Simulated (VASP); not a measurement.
# WSe2 (P6_3/mmc) in VASP: further runs

The runs below take WSe2 through single point, with PBE+D3(BJ).

All numbers are computed with VASP 6.6.1; they aren't measurements. Logs are shortened: lines on timing, memory, paths and dates and some standing lists are left out, and cuts for length are marked.

## (1) The cell of the first run

It takes space group P6_3/mmc (No. 194, hexagonal). Conventional cell: a = 3.328 Å, b = 3.328 Å, c = 12.405 Å, α = 90.00°, β = 90.00°, γ = 120.00°. W (site symmetry -6m2) has 6 Se at 2.52 Å and 6 W at 3.33 Å within 3.4 Å. Within 3.6 Å of Se (site symmetry 3m) lie 3 W at 2.52 Å and 10 Se at 3.27 to 3.51 Å.

## (2) Single point, PBE+D3(BJ) (strain +0.015 along x and y, -0.030 along z)

The input, INCAR:

```
SYSTEM = WSe2
PREC = Accurate
ENCUT = 520
EDIFF = 1E-7
ISMEAR = 0
SIGMA = 0.05
LREAL = .False.
LASPH = .True.
NELM = 80
ALGO = Normal
ISIF = 2
LWAVE = .False.
LCHARG = .False.
GGA = PE
IVDW = 12
NBANDS = 35
```

The input, KPOINTS:

```
regular mesh
0
Gamma
  12 12 2
  0 0 0
```

The input, POSCAR:

```
WSe2
1.0
    3.3282129738      0.0000000000      0.0000000000
   -1.6641064869      2.8823169845      0.0000000000
    0.0000000000      0.0000000000     12.4049530058
W Se
2 4
Direct
    0.3333333333      0.6666666667      0.2500000000
    0.6666666667      0.3333333333      0.7500000000
    0.3333333333      0.6666666667      0.6182912225
    0.6666666667      0.3333333333      0.1182912225
    0.3333333333      0.6666666667      0.8817087775
    0.6666666667      0.3333333333      0.3817087775
```

Potentials or basis: VASP PAW PBE potentials, release 64 (W_sv, Se).

Run with:

```
> cat potpaw_PBE.64/W_sv/POTCAR potpaw_PBE.64/Se/POTCAR > POTCAR
> mpirun -np 1 vasp_std > vasp.out
```

OUTCAR:

```text
SYSTEM = WSe2
   PREC = Accurate
   ENCUT = 520
   EDIFF = 1E-7
   ISMEAR = 0
   LREAL = .False.
   LASPH = .True.
   NELM = 80
   ISIF = 2
   GGA = PE
   IVDW = 12
 IVDW          = 12

 ion  position               nearest neighbor table
   1  0.333  0.667  0.250-   4 2.52   6 2.52   4 2.52   6 2.52   4 2.52   6 2.52
   2  0.667  0.333  0.750-   3 2.52   5 2.52   3 2.52   5 2.52   3 2.52   5 2.52
   3  0.333  0.667  0.618-   2 2.52   2 2.52   2 2.52
   4  0.667  0.333  0.118-   1 2.52   1 2.52   1 2.52
   5  0.333  0.667  0.882-   2 2.52   2 2.52   2 2.52
   6  0.667  0.333  0.382-   1 2.52   1 2.52   1 2.52

  LATTYP: Found a hexagonal cell.
 ALAT       =     3.3282129738
 C/A-ratio  =     3.7272113003

  Lattice vectors:

 A1 = (   3.3282129738,   0.0000000000,   0.0000000000)
 A2 = (  -1.6641064869,   2.8823169845,   0.0000000000)
 A3 = (   0.0000000000,   0.0000000000,  12.4049530058)

Analysis of symmetry for initial positions (statically):
=====================================================================
 Subroutine PRICEL returns:
 Original cell was already a primitive cell.

 Routine SETGRP: Setting up the symmetry group for a
 hexagonal supercell.

 Subroutine GETGRP returns: Found 24 space group operations
 (whereof 12 operations were pure point group operations)
 out of a pool of 24 trial point group operations.

The static configuration has the point symmetry D_3d.
 The point group associated with its full space group is D_6h.

Analysis of symmetry for dynamics (positions and initial velocities):
=====================================================================
 Subroutine PRICEL returns:
 Original cell was already a primitive cell.

 Routine SETGRP: Setting up the symmetry group for a
 hexagonal supercell.

 Subroutine GETGRP returns: Found 24 space group operations
 (whereof 12 operations were pure point group operations)
 out of a pool of 24 trial point group operations.

The dynamic configuration has the point symmetry D_3d.
 The point group associated with its full space group is D_6h.

 Subroutine INISYM returns: Found 24 space group operations
 (whereof 12 operations are pure point group operations),
 and found     1 'primitive' translations

----------------------------------------------------------------------------------------

                                     Primitive cell

  volume of cell :     119.0003

  direct lattice vectors                    reciprocal lattice vectors
     3.328212974  0.000000000  0.000000000     0.300461541  0.173471552  0.000000000
    -1.664106487  2.882316985  0.000000000     0.000000000  0.346943104  0.000000000
     0.000000000  0.000000000 12.404953006     0.000000000  0.000000000  0.080612962

  length of vectors
     3.328212974  3.328212974 12.404953006     0.346943104  0.346943104  0.080612962

  position of ions in fractional coordinates (direct lattice)
     0.333333333  0.666666667  0.250000000
     0.666666667  0.333333333  0.750000000
     0.333333333  0.666666667  0.618291222
     0.666666667  0.333333333  0.118291222
     0.333333333  0.666666667  0.881708778
     0.666666667  0.333333333  0.381708778

  ion indices of the primitive-cell ions
   primitive index   ion index
                 1           1
                 2           2
                 3           3
                 4           4
                 5           5
                 6           6

----------------------------------------------------------------------------------------

 KPOINTS: regular mesh

Automatic generation of k-mesh.
 Grid dimensions read from file:
 generate k-points for:   12   12    2

 Generating k-lattice:

  Cartesian coordinates                     Fractional coordinates (reciprocal lattice)
     0.025038462  0.014455963  0.000000000     0.083333333  0.000000000  0.000000000
     0.000000000  0.028911925  0.000000000     0.000000000  0.083333333  0.000000000
     0.000000000  0.000000000  0.040306481     0.000000000  0.000000000  0.500000000

  Length of vectors
     0.028911925  0.028911925  0.040306481

  Shift w.r.t. Gamma in fractional coordinates (k-lattice)
     0.000000000  0.000000000  0.000000000

 Subroutine IBZKPT returns following result:
 ===========================================

 Found     38 irreducible k-points:

 Following reciprocal coordinates:
            Coordinates               Weight
  0.000000  0.000000  0.000000      1.000000
  0.083333  0.000000  0.000000      6.000000
  0.166667  0.000000  0.000000      6.000000
  0.250000  0.000000  0.000000      6.000000
  0.333333  0.000000  0.000000      6.000000
  0.416667  0.000000  0.000000      6.000000
[... 16 lines left out ...]
  0.250000  0.000000  0.500000      6.000000
  0.333333  0.000000  0.500000      6.000000
 [... further k-points ...]
   k-points           NKPTS =     38   k-points in BZ     NKDIM =     38   number of bands    NBANDS=     35
   number of dos      NEDOS =    301   number of ions     NIONS =      6
   total plane-waves  NPLWV =  75264
   dimension x,y,z NGX =    28 NGY =   28 NGZ =   96
   dimension x,y,z NGXF=    56 NGYF=   56 NGZF=  192
   ions per type =               2   4
   NGX,Y,Z   is equivalent  to a cutoff of  13.99, 13.99, 12.87 a.u.
   NGXF,Y,Z  is equivalent  to a cutoff of  27.97, 27.97, 25.73 a.u.
 SYSTEM =  WSe2
   PREC   = accura    normal or accurate (medium, high low for compatibility)
   ISTART =      0    job   : 0-new  1-cont  2-samecut
   ICHARG =      2    charge: 1-file 2-atom 10-const
   ISPIN  =      1    spin polarized calculation?
   LNONCOLLINEAR =      F non collinear calculations
   LSORBIT =      F    spin-orbit coupling
   LASPH  =      T    aspherical Exc in radial PAW
   ENCUT  =  520.0 eV  38.22 Ry    6.18 a.u.   6.19  6.19 23.06*2*pi/ulx,y,z
   NELM   =     80;   NELMIN=  2; NELMDL= -5     # of ELM steps
   EDIFF  = 0.1E-06   stopping-criterion for ELM
   LREAL  =      F    real-space projection
   EDIFFG = 0.1E-05   stopping-criterion for IOM
   NSW    =      0    number of steps for IOM
   IBRION =     -1    ionic relax: 0-MD 1-quasi-New 2-CG
   NFREE  =      0    steps in history (QN), initial steepest desc. (CG)
   ISIF   =      2    stress and relaxation
   ISYM   =      2    0-nonsym 1-usesym 2-fastsym
   POTIM  = 0.5000    time-step for ionic-motion
   TEBEG  =    0.0;   TEEND  =   0.0 temperature during run
   PSTRESS=    0.0 pullay stress
   NELECT =      52.0000    total number of electrons
   NUPDOWN=      -1.0000    fix difference up-down
   EMIN   =  10.00;   EMAX   =-10.00  energy-range for DOS
   EFERMI =   0.00;   METHOD = LEGACY
   ISMEAR =     0;   SIGMA  =   0.05  broadening in eV -4-tet -1-fermi 0-gaus
   EFERMI_NEDOS =   21; number of points for ismear=-14 and -15
   IALGO  =     38    algorithm
   IMIX   =      4    mixing-type and parameters
     AMIX     =   0.40;   BMIX     =  1.00
     AMIX_MAG =   1.60;   BMIX_MAG =  1.00
  volume/ion in A,a.u.               =      19.83       133.84
  Fermi-wavevector in a.u.,A,eV,Ry     =   1.242300  2.347607 20.998011  1.543310
  Thomas-Fermi vector in A             =   2.376661
   LORBIT       =      0    0 simple, 1 ext, 2 COOP (PROOUT), +10 PAW based schemes
   GGA     = PE    functional components
   LHFCALC =     F    Hartree Fock is set to
   AEXX    =    0.0000 exact exchange contribution
   IVDW    =    12    specifies the selected vdW correction
   LEPSILON=     F    determine dielectric tensor
   LRPA    =     F    only Hartree local field effects (RPA)
 non-spin polarized calculation
 Gauss-broadening in eV      SIGMA  =   0.05
  energy-cutoff  :      520.00
  volume of cell :      119.00
 maximum number of plane-waves:      3227
 NGX is ok and might be reduce to    28

 number of electron      52.0000002 magnetization

 Free energy of the ion-electron system (eV)
  ---------------------------------------------------
  ext. energy  EPLUGINS =         0.00000000
  ---------------------------------------------------
  free energy    TOTEN  =       -42.98813507 eV

  energy without entropy =      -42.98813507  energy(sigma->0) =      -42.98813507

 E-fermi :   7.0901     XC(G=0): -10.9018

 val. band max:        6.7880673222   @ k =   0.0000   0.0000   0.0000
 cond. band min:       7.5781322177   @ k =   0.1667   0.1667   0.0000
 fundamental gap:      0.7900648955
 Fermi energy:         7.0900625535

 k-point     1 :       0.0000    0.0000    0.0000
  band No.  band energies     occupation
      1     -67.8240      2.00000
      2     -67.8239      2.00000
      3     -32.0515      2.00000
      4     -32.0514      2.00000
      5     -31.9745      2.00000
      6     -31.9745      2.00000
[... 27 lines left out ...]
     34       9.4991      0.00000
     35      10.8811      0.00000

 k-point     2 :       0.0833    0.0000    0.0000
  band No.  band energies     occupation
      1     -67.8234      2.00000
      2     -67.8234      2.00000
      3     -32.0487      2.00000
      4     -32.0486      2.00000
      5     -31.9888      2.00000
      6     -31.9888      2.00000
[... 27 lines left out ...]
     34       9.3813      0.00000
     35      11.5024      0.00000

 k-point     3 :       0.1667    0.0000    0.0000
  band No.  band energies     occupation
      1     -67.8218      2.00000
      2     -67.8218      2.00000
      3     -32.0412      2.00000
      4     -32.0411      2.00000
      5     -32.0275      2.00000
      6     -32.0275      2.00000
[... 27 lines left out ...]
     34       9.8315      0.00000
     35      12.5472      0.00000
[... 723 lines left out ...]
 k-point    23 :       0.2500    0.0000    0.5000
  band No.  band energies     occupation
      1     -67.8196      2.00000
      2     -67.8196      2.00000
      3     -32.0799      2.00000
      4     -32.0799      2.00000
      5     -32.0308      2.00000
      6     -32.0308      2.00000
[... 27 lines left out ...]
     34      10.1648      0.00000
     35      12.8837      0.00000

 k-point    24 :       0.3333    0.0000    0.5000
  band No.  band energies     occupation
      1     -67.8174      2.00000
      2     -67.8174      2.00000
      3     -32.1319      2.00000
      4     -32.1319      2.00000
      5     -32.0205      2.00000
      6     -32.0205      2.00000
[... 27 lines left out ...]
     34      10.4696      0.00000
     35      12.0364      0.00000

 [... further k-points ...]

------------------------ aborting loop because EDIFF is reached ----------------------------------------

 Edisp (eV)   -2.85758

 E8    (eV) :    -1.2750

  FORCE on cell =-STRESS in cart. coord.  units (eV):
  Direction    XX          YY          ZZ          XY          YZ          ZX
  --------------------------------------------------------------------------------------
  -------------------------------------------------------------------------------------
  Total      -0.85943    -0.85943     4.62951     0.00000     0.00000    -0.00000
  in kB     -11.57106   -11.57106    62.33002     0.00000     0.00000    -0.00000
  external pressure =       13.06 kB  Pullay stress =        0.00 kB

 VOLUME and BASIS-vectors are now :
 -----------------------------------------------------------------------------
  energy-cutoff  :      520.00
  volume of cell :      119.00
      direct lattice vectors                 reciprocal lattice vectors
     3.328212974  0.000000000  0.000000000     0.300461541  0.173471552  0.000000000
    -1.664106487  2.882316985  0.000000000     0.000000000  0.346943104  0.000000000
     0.000000000  0.000000000 12.404953006     0.000000000  0.000000000  0.080612962

 POSITION                                       TOTAL-FORCE (eV/Angst)
 -----------------------------------------------------------------------------------
     -0.00000      1.92154      3.10124        -0.000000      0.000000      0.000000
      1.66411      0.96077      9.30371         0.000000     -0.000000      0.000000
     -0.00000      1.92154      7.66987         0.000000      0.000000     -0.562293
      1.66411      0.96077      1.46740         0.000000     -0.000000     -0.562293
     -0.00000      1.92154     10.93756         0.000000      0.000000      0.562293
      1.66411      0.96077      4.73508         0.000000     -0.000000      0.562293
 -----------------------------------------------------------------------------------
    total drift:                               -0.000000      0.000000     -0.000000

  FREE ENERGIE OF THE ION-ELECTRON SYSTEM (eV)
  ---------------------------------------------------
  free  energy   TOTEN  =       -45.8457108113 eV

  energy  without entropy=      -45.8457108113  energy(sigma->0) =      -45.84571081
```

Wall time 3 min (1 thread of Intel Xeon Platinum 8259CL at 2.50GHz (Skylake/Cascade Lake), shared host); peak memory 0.32 GiB.

What came out:

- Free energy: -45.8457 eV
- Pressure: 1.3 GPa
- Largest force: 0.562 eV/Å
- Band gap on the k mesh: 0.79 eV (least direct gap 1.30 eV)
- Dispersion energy per atom: -0.476 eV

Forces on the atoms (eV/Å):
```
W    0.000  0.000  0.000
W    0.000  0.000  0.000
Se   0.000  0.000 -0.562
Se   0.000  0.000 -0.562
Se   0.000  0.000  0.562
Se   0.000  0.000  0.562
```

Stress tensor (GPa, compression positive):
```
-1.16  0.00  0.00
 0.00 -1.16  0.00
 0.00  0.00  6.23
```

Levels at points of the mesh, in eV from the valence-band top:
| k point | band 23 | band 24 | band 25 | band 26 | band 27 | band 28 | band 29 | band 30 |
| --- | --- | --- | --- | --- | --- | --- | --- | --- |
| (0.00, 0.00, 0.00) | -1.96 | -1.15 | -0.76 | 0.00 | 2.26 | 2.26 | 2.33 | 2.33 |
| (0.50, 0.00, 0.00) | -1.89 | -1.75 | -1.53 | -1.47 | 1.66 | 1.73 | 1.98 | 2.22 |
| (0.00, 0.00, 0.50) | -2.00 | -2.00 | -0.15 | -0.15 | 2.26 | 2.26 | 2.26 | 2.26 |
| (0.50, 0.00, 0.50) | -1.71 | -1.71 | -1.57 | -1.57 | 1.69 | 1.69 | 2.14 | 2.14 |

Caveat: the cell differs from its parent crystal (strain +0.015 along x and y, -0.030 along z); the stress differs along the axes, from -1 to 6 GPa; spin-orbit coupling is left out, which moves the levels of the heavy elements.

## (3) Single point, PBE+D3(BJ) (strain +0.015 along x and y, -0.015 along z)

The input, INCAR:

```
ALGO = Normal
EDIFF = 1E-6
ENCUT = 520
GGA = PE
ISIF = 2
ISMEAR = 0
IVDW = 12
LASPH = True
LCHARG = True
LELF = True
LREAL = False
LVHAR = True
LWAVE = False
NBANDS = 35
NELM = 100
PREC = Accurate
SIGMA = 0.05
```

The input, KPOINTS:

```
k-points
0
Gamma
  12 12 2
```

Changes to POSCAR since step 2:

```diff
@@ -4,3 +4,3 @@
    -1.6641064869      2.8823169845      0.0000000000
-    0.0000000000      0.0000000000     12.4049530058
+    0.0000000000      0.0000000000     12.5967821760
 W Se
```

Potentials or basis: VASP PAW PBE potentials, release 64 (W_sv, Se).

Run with:

```
> cat potpaw_PBE.64/W_sv/POTCAR potpaw_PBE.64/Se/POTCAR > POTCAR
> mpirun -np 1 vasp_std > vasp.out
```

It took 2.9 min on 1 thread of Intel Xeon Platinum 8259CL at 2.50GHz (Skylake/Cascade Lake), shared host; peak memory 0.33 GiB.

Results (log left out):

| Item | Value |
| --- | --- |
| Free energy | -45.8916 eV |
| Pressure | -1.2 GPa |
| Largest force | 0.139 eV/Å |
| Band gap on the k mesh | 0.84 eV (least direct gap 1.36 eV) |
| Dispersion energy per atom | -0.469 eV |

Forces in eV/Å, atoms in the order of the input:
```
W    0.000  0.000  0.000
W    0.000  0.000  0.000
Se   0.000  0.000 -0.139
Se   0.000  0.000 -0.139
Se   0.000  0.000  0.139
Se   0.000  0.000  0.139
```

Stress tensor (GPa, compression positive):
```
-2.67  0.00  0.00
 0.00 -2.67  0.00
 0.00  0.00  1.76
```

Levels at points of the mesh, in eV from the valence-band top:
```csv
k point,band 24,band 25,band 26,band 27,band 28,band 29
"(0.00, 0.00, 0.00)",-1.12,-0.83,0.00,2.35,2.35,2.42
"(0.50, 0.00, 0.00)",-1.61,-1.37,-1.36,1.80,1.86,2.07
"(0.00, 0.00, 0.50)",-1.80,-0.16,-0.16,2.36,2.36,2.36
"(0.50, 0.00, 0.50)",-1.52,-1.46,-1.46,1.82,1.82,2.25
```

Caveat: the cell differs from its parent crystal (strain +0.015 along x and y, -0.015 along z); spin-orbit coupling is left out, which moves the levels of the heavy elements.

## (4) Single point, PBE+D3(BJ) (strain +0.000 along x and y, +0.015 along z)

The input, INCAR:

```
  PREC = Accurate
  ENCUT = 520
  EDIFF = 1E-6
  ISMEAR = 0
  SIGMA = 0.05
  LREAL = False
  LASPH = True
  NELM = 60
  ALGO = Normal
  ISIF = 2
  LWAVE = False
  LCHARG = False
  GGA = PE
  IVDW = 12
  NBANDS = 35
```

The input, KPOINTS:

```
regular mesh
0
Gamma
  12 12 2
```

Changes to POSCAR since step 3:

```diff
@@ -2,5 +2,5 @@
 1.0
-    3.3282129738      0.0000000000      0.0000000000
-   -1.6641064869      2.8823169845      0.0000000000
-    0.0000000000      0.0000000000     12.5967821760
+    3.2790275604      0.0000000000      0.0000000000
+   -1.6395137802      2.8397211670      0.0000000000
+    0.0000000000      0.0000000000     12.9804405164
 W Se
```

Run with:

```
> cat potpaw_PBE.64/W_sv/POTCAR potpaw_PBE.64/Se/POTCAR > POTCAR
> mpirun -np 1 vasp_std > vasp.out
```

Wall time 2.1 min (1 thread of Intel Xeon Platinum 8259CL at 2.50GHz (Skylake/Cascade Lake), shared host); peak memory 0.31 GiB.

The run converged. Its results:

```
Free energy                : -45.9119 eV
Pressure                   : -2.0 GPa
Largest force              : 0.354 eV/Å
Band gap on the k mesh     : 0.94 eV (least direct gap 1.62 eV)
Dispersion energy per atom : -0.468 eV
```

Forces on the atoms (eV/Å):
```
W    0.000  0.000  0.000
W    0.000  0.000  0.000
Se   0.000  0.000  0.354
Se   0.000  0.000  0.354
Se   0.000  0.000 -0.354
Se   0.000  0.000 -0.354
```

Stress tensor (GPa, compression positive):
```
-1.14  0.00  0.00
 0.00 -1.14  0.00
 0.00  0.00 -3.78
```

Levels at points of the mesh, in eV from the valence-band top:
| k point | band 23 | band 24 | band 25 | band 26 | band 27 | band 28 | band 29 | band 30 |
| --- | --- | --- | --- | --- | --- | --- | --- | --- |
| (0.00, 0.00, 0.00) | -1.25 | -1.15 | -1.01 | 0.00 | 2.73 | 2.73 | 2.74 | 2.74 |
| (0.50, 0.00, 0.00) | -1.36 | -1.20 | -1.18 | -0.89 | 2.29 | 2.33 | 2.34 | 2.78 |
| (0.00, 0.00, 0.50) | -1.28 | -1.28 | -0.21 | -0.21 | 2.72 | 2.72 | 2.72 | 2.72 |
| (0.50, 0.00, 0.50) | -1.26 | -1.26 | -1.04 | -1.04 | 2.31 | 2.31 | 2.59 | 2.59 |

Caveat: the cell differs from its parent crystal (strain +0.000 along x and y, +0.015 along z); spin-orbit coupling is left out, which moves the levels of the heavy elements. A k mesh can miss the band edges.

(Continued in part 2 of 2.)
